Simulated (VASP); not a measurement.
# CuO in VASP: settings compared

The runs below take CuO through single point, with PBE, PBEsol.

Everything below comes from runs of VASP 6.6.1. Logs are shortened: lines on timing, memory, paths and dates and some standing lists are left out, and cuts for length are marked.

### Step 1. The cell of the first run

The typed cell holds 4 atoms: a = 4.179 Å, b = 5.151 Å, c = 2.949 Å, α = 90.00°, β = 44.87°, γ = 90.00°.

### Step 2. Single point, PBE

Input file INCAR:

```
SYSTEM = CuO
PREC = Accurate ; ENCUT = 820
EDIFF = 1E-6 ; ISMEAR = 0
SIGMA = 0.1 ; LREAL = .FALSE.
LASPH = .TRUE. ; NELM = 120
ALGO = Normal ; ISIF = 2
LWAVE = .FALSE. ; LCHARG = .FALSE.
GGA = PE ; NBANDS = 33
GGA_COMPAT = .FALSE.
```

Input file KPOINTS:

```
Automatic mesh
0
G
  8 7 16
  0 0 0
```

Input file POSCAR:

```
CuO
1.0
    4.1792549719      0.0000000000      0.0000000000
    0.0001997764      5.1513320424      0.0000000000
    2.0896274859      0.0000000000      2.0804492500
Cu O
2 2
Direct
    0.5057500000      0.0018500000      0.5000000000
    1.0057500000      0.5018500000      0.5000000000
    0.5057615501      0.2518500000      0.9999768998
    0.5057384499      0.7518500000      0.0000231002
```

Potentials or basis: VASP PAW PBE potentials, release 64 (Cu_sv_GW, O).

Started as:

```sh
$ cat potpaw_PBE.64/Cu_sv_GW/POTCAR potpaw_PBE.64/O/POTCAR > POTCAR
$ mpirun -np 1 vasp_std > vasp.out
```

OUTCAR:

```text
SYSTEM = CuO
   PREC = Accurate
   ENCUT = 820
   EDIFF = 1E-6
   ISMEAR = 0
   LREAL = .FALSE.
   LASPH = .TRUE.
   NELM = 120
   ISIF = 2
   GGA = PE

 ion  position               nearest neighbor table
   1  0.506  0.002  0.500-   3 1.96   4 1.96   4 1.96   3 1.96
   2  0.006  0.502  0.500-   4 1.96   3 1.96   3 1.96   4 1.96
   3  0.506  0.252  1.000-   1 1.96   2 1.96   1 1.96   2 1.96
   4  0.506  0.752  0.000-   1 1.96   2 1.96   1 1.96   2 1.96

  LATTYP: Found a base centered monoclinic cell.
 ALAT       =     4.1792549719
 B/A-ratio  =     0.9956077167
 C/A-ratio  =     1.2325957810
 COS(beta)  =    -0.0000387815

  Lattice vectors:

 A1 = (  -2.0896274859,   0.0000000000,  -2.0804492500)
 A2 = (  -2.0896274860,   0.0000000000,   2.0804492500)
 A3 = (   0.0001997764,   5.1513320424,   0.0000000000)

Analysis of symmetry for initial positions (statically):
=====================================================================
 Subroutine PRICEL returns:
 Original cell was already a primitive cell.

 Routine SETGRP: Setting up the symmetry group for a
 base centered monoclinic supercell.

 Subroutine GETGRP returns: Found  4 space group operations
 (whereof  1 operations were pure point group operations)
 out of a pool of  4 trial point group operations.

The static configuration has the point symmetry C_1 .
 The point group associated with its full space group is C_2h.

Analysis of symmetry for dynamics (positions and initial velocities):
=====================================================================
 Subroutine PRICEL returns:
 Original cell was already a primitive cell.

 Routine SETGRP: Setting up the symmetry group for a
 base centered monoclinic supercell.

 Subroutine GETGRP returns: Found  4 space group operations
 (whereof  1 operations were pure point group operations)
 out of a pool of  4 trial point group operations.

The dynamic configuration has the point symmetry C_1 .
 The point group associated with its full space group is C_2h.

 Subroutine INISYM returns: Found  4 space group operations
 (whereof  1 operations are pure point group operations),
 and found     1 'primitive' translations

----------------------------------------------------------------------------------------

                                     Primitive cell

  volume of cell :      44.7894

  direct lattice vectors                    reciprocal lattice vectors
     4.179254972  0.000000000  0.000000000     0.239277098 -0.000009280 -0.240332707
     0.000199776  5.151332042  0.000000000     0.000000000  0.194124547  0.000000000
     2.089627486  0.000000000  2.080449250     0.000000000  0.000000000  0.480665414

[... 91 lines left out ...]
   IBRION =     -1    ionic relax: 0-MD 1-quasi-New 2-CG
   NFREE  =      0    steps in history (QN), initial steepest desc. (CG)
   ISIF   =      2    stress and relaxation
   ISYM   =      2    0-nonsym 1-usesym 2-fastsym
   POTIM  = 0.5000    time-step for ionic-motion
   TEBEG  =    0.0;   TEEND  =   0.0 temperature during run
   PSTRESS=    0.0 pullay stress
   NELECT =      50.0000    total number of electrons
   NUPDOWN=      -1.0000    fix difference up-down
   EMIN   =  10.00;   EMAX   =-10.00  energy-range for DOS
   EFERMI =   0.00;   METHOD = LEGACY
   ISMEAR =     0;   SIGMA  =   0.10  broadening in eV -4-tet -1-fermi 0-gaus
   EFERMI_NEDOS =   21; number of points for ismear=-14 and -15
   IALGO  =     38    algorithm
   IMIX   =      4    mixing-type and parameters
     AMIX     =   0.40;   BMIX     =  1.00
     AMIX_MAG =   1.60;   BMIX_MAG =  1.00
  volume/ion in A,a.u.               =      11.20        75.56
  Fermi-wavevector in a.u.,A,eV,Ry     =   1.698268  3.209262 39.240773  2.884115
  Thomas-Fermi vector in A             =   2.778798
   LORBIT       =      0    0 simple, 1 ext, 2 COOP (PROOUT), +10 PAW based schemes
   GGA     = PE    functional components
   LHFCALC =     F    Hartree Fock is set to
   AEXX    =    0.0000 exact exchange contribution
   IVDW    =     0    specifies the selected vdW correction
   LEPSILON=     F    determine dielectric tensor
   LRPA    =     F    only Hartree local field effects (RPA)
 non-spin polarized calculation
 Gauss-broadening in eV      SIGMA  =   0.10
  energy-cutoff  :      820.00
  volume of cell :       44.79
 maximum number of plane-waves:      2408
   NGX = 19   NGY = 25   NGZ = 13

 number of electron      49.9999994 magnetization

 Free energy of the ion-electron system (eV)
  ---------------------------------------------------
  ext. energy  EPLUGINS =         0.00000000
  ---------------------------------------------------
  free energy    TOTEN  =       -19.91307544 eV

  energy without entropy =      -19.90292618  energy(sigma->0) =      -19.90800081

 E-fermi :   4.8139     XC(G=0): -11.5952

 val. band max:        4.7960520200   @ k =   0.3750   0.1429   0.0000
 cond. band min:       4.8216130622   @ k =  -0.3750   0.1429   0.0625
 fundamental gap:      0.0255610423
 Fermi energy:         4.8139476601

 k-point     1 :       0.0000    0.0000    0.0000
  band No.  band energies     occupation
      1    -107.9056      2.00000
      2    -107.9052      2.00000
      3     -65.3944      2.00000
      4     -65.3944      2.00000
      5     -65.3629      2.00000
      6     -65.3580      2.00000
[... 853 lines left out ...]
     32      17.9609      0.00000
     33      19.8493      0.00000

 [... further k-points ...]

------------------------ aborting loop because EDIFF is reached ----------------------------------------

  FORCE on cell =-STRESS in cart. coord.  units (eV):
  Direction    XX          YY          ZZ          XY          YZ          ZX
  --------------------------------------------------------------------------------------
  -------------------------------------------------------------------------------------
  Total       -0.1938349     -0.1734894     -0.1748432     -0.0001512      0.0000000      0.0000000
  in kB       -6.9337298     -6.2059454     -6.2543716     -0.0054080      0.0000000      0.0000000
  external PRESSURE =      -6.4646823 kB  Pullay stress =       0.0000000 kB

 VOLUME and BASIS-vectors are now :
 -----------------------------------------------------------------------------
  energy-cutoff  :      820.00
  volume of cell :       44.79
      direct lattice vectors                 reciprocal lattice vectors
     4.179254972  0.000000000  0.000000000     0.239277098 -0.000009280 -0.240332707
     0.000199776  5.151332042  0.000000000     0.000000000  0.194124547  0.000000000
     2.089627486  0.000000000  2.080449250     0.000000000  0.000000000  0.480665414

 POSITION                                       TOTAL-FORCE (eV/Angst)
 -----------------------------------------------------------------------------------
      3.15847      0.00953      1.04022         0.000000      0.000000      0.000000
      1.06894      2.58520      1.04022        -0.000000      0.000000      0.000000
      4.20334      1.29736      2.08040        -0.000000      0.000000      0.000033
      2.11381      3.87303      0.00005         0.000000      0.000000     -0.000033
 -----------------------------------------------------------------------------------
    total drift:                                0.000022     -0.000341     -0.000005

  FREE ENERGIE OF THE ION-ELECTRON SYSTEM (eV)
  ---------------------------------------------------
  free  energy   TOTEN  =       -19.9130754379 eV

  energy  without entropy=      -19.9029261796  energy(sigma->0) =      -19.90800081
```

OSZICAR:

```text
N       E                     dE             d eps       ncg     rms          rms(c)
DAV:   1     0.107222824593E+04    0.10722E+04   -0.40305E+04 26278   0.577E+03
DAV:   2     0.900011968693E+02   -0.98223E+03   -0.94408E+03 28138   0.136E+03
DAV:   3    -0.207715705125E+02   -0.11077E+03   -0.10823E+03 32650   0.510E+02
DAV:   4    -0.259302522424E+02   -0.51587E+01   -0.51316E+01 27646   0.126E+02
DAV:   5    -0.261573962464E+02   -0.22714E+00   -0.22692E+00 29356   0.235E+01    0.178E+01
DAV:   6    -0.248686739774E+02    0.12887E+01   -0.49665E+01 29716   0.348E+02    0.172E+01
DAV:   7    -0.198494583215E+02    0.50192E+01   -0.17176E+01 27724   0.293E+02    0.383E+00
DAV:   8    -0.199314523615E+02   -0.81994E-01   -0.15219E+00 27644   0.128E+01    0.199E+00
DAV:   9    -0.199160178845E+02    0.15434E-01   -0.57008E-02 31724   0.116E+01    0.557E-01
DAV:  10    -0.199127921961E+02    0.32257E-02   -0.76192E-03 31708   0.424E+00    0.170E-01
DAV:  11    -0.199131341676E+02   -0.34197E-03   -0.17134E-03 31116   0.656E-01    0.765E-02
DAV:  12    -0.199130748674E+02    0.59300E-04   -0.30068E-04 29228   0.378E-01    0.166E-02
DAV:  13    -0.199130737716E+02    0.10958E-05   -0.32489E-05 28988   0.219E-01    0.818E-03
DAV:  14    -0.199130752161E+02   -0.14445E-05   -0.11510E-06 14580   0.835E-02    0.190E-03
DAV:  15    -0.199130754379E+02   -0.22181E-06   -0.33145E-07 12212   0.338E-02
   1 F= -.19913075E+02 E0= -.19908001E+02  d E =-.101493E-01
```

stdout:

```text
POSCAR found type information on POSCAR CuO
 POSCAR found :  2 types and       4 ions
 scaLAPACK will be used
 LDA part: xc-table for (Slater+PW92), standard interpolation
 POSCAR, INCAR and KPOINTS ok, starting setup
 FFT: planning ... GRIDC
 FFT: planning ... GRID_SOFT
 FFT: planning ... GRID
 WAVECAR not read
 entering main loop
```

It took 9.9 min on 1 thread of Intel Xeon Platinum 8488C (Sapphire Rapids), shared host; peak memory 0.77 GiB.

Results:

| Property | Result |
| --- | --- |
| Free energy | -19.9131 eV |
| Pressure | -0.6 GPa |
| Band gap on the k mesh | zero (bands 25 and 26 overlap by 0.99 eV) |

Caveat: semilocal functionals often make such compounds metallic where correlation or magnetic order opens a gap, which also shifts bond lengths. With open d or f shells a metallic result of PBE can be an artefact of self-interaction; +U or a hybrid may open a gap.

### Step 3. Single point, PBEsol

Input file INCAR:

```
ALGO = Normal
EDIFF = 1E-6
ENCUT = 520
GGA = PS
ISIF = 2
ISMEAR = 0
LASPH = T
LCHARG = F
LREAL = F
LWAVE = F
NBANDS = 25
NELM = 100
PREC = Accurate
SIGMA = 0.1
```

Input file KPOINTS:

```
k-points
0
Gamma
  14 14 8
```

Input file POSCAR:

```
CuO
1.0
    2.0829974120     -2.0804492413      0.1663275062
    2.0829974120      2.0804492413      0.1663275062
   -0.4102283108      0.0000000000      5.1349717248
Cu O
2 2
Direct
   -0.0057500000      0.4942500000      0.0018500000
    0.4942500000     -0.0057500000      0.5018500000
    0.4942615505      0.4942384495      0.2518500000
    0.4942384495      0.4942615505      0.7518500000
```

Potentials or basis: VASP PAW PBE potentials, release 64 (Cu, O).

Started as:

```sh
$ cat potpaw_PBE.64/Cu/POTCAR potpaw_PBE.64/O/POTCAR > POTCAR
$ mpirun -np 1 vasp_std > vasp.out
```

Run time: 4.1 min. Hardware: 1 thread of AMD EPYC 9R45 (Zen 5), shared host; peak memory 0.45 GiB.

Results (log left out):

```yaml
Free_energy: -21.4445 eV
Pressure: -6.7 GPa
Band_gap_on_the_k_mesh: zero (bands 17 and 18 overlap by 1.20 eV)
```

Stress tensor (GPa, compression positive):
```
-6.22  0.00  0.12
 0.00 -6.12  0.00
 0.12  0.00 -7.71
```

Levels at points of the mesh, in eV from the Fermi level:
| k point | band 15 | band 16 | band 17 | band 18 | band 19 | band 20 |
| --- | --- | --- | --- | --- | --- | --- |
| (0.00, 0.00, 0.00) | -2.25 | -1.87 | 0.66 | 0.67 | 1.32 | 5.95 |
| (0.50, 0.00, 0.00) | -1.56 | -1.48 | 0.21 | 0.46 | 3.64 | 5.77 |
| (0.50, 0.50, 0.00) | -1.63 | -1.18 | -1.18 | 1.11 | 2.05 | 7.14 |
| (0.00, 0.00, 0.50) | -1.53 | -1.53 | 0.10 | 0.10 | 3.38 | 3.38 |
| (0.50, 0.00, 0.50) | -2.00 | -1.81 | -0.18 | 0.67 | 4.25 | 5.79 |
| (0.50, 0.50, 0.50) | -1.40 | -1.40 | -0.54 | -0.54 | 3.92 | 3.92 |

Caveat: the cell stands under tension; the PAW data sets were made with another functional, which shifts forces and pressure a little; semilocal functionals often make such compounds metallic where correlation or magnetic order opens a gap, which also shifts bond lengths.

The gap in the log of VASP goes by the Fermi energy; the results here count the filled bands.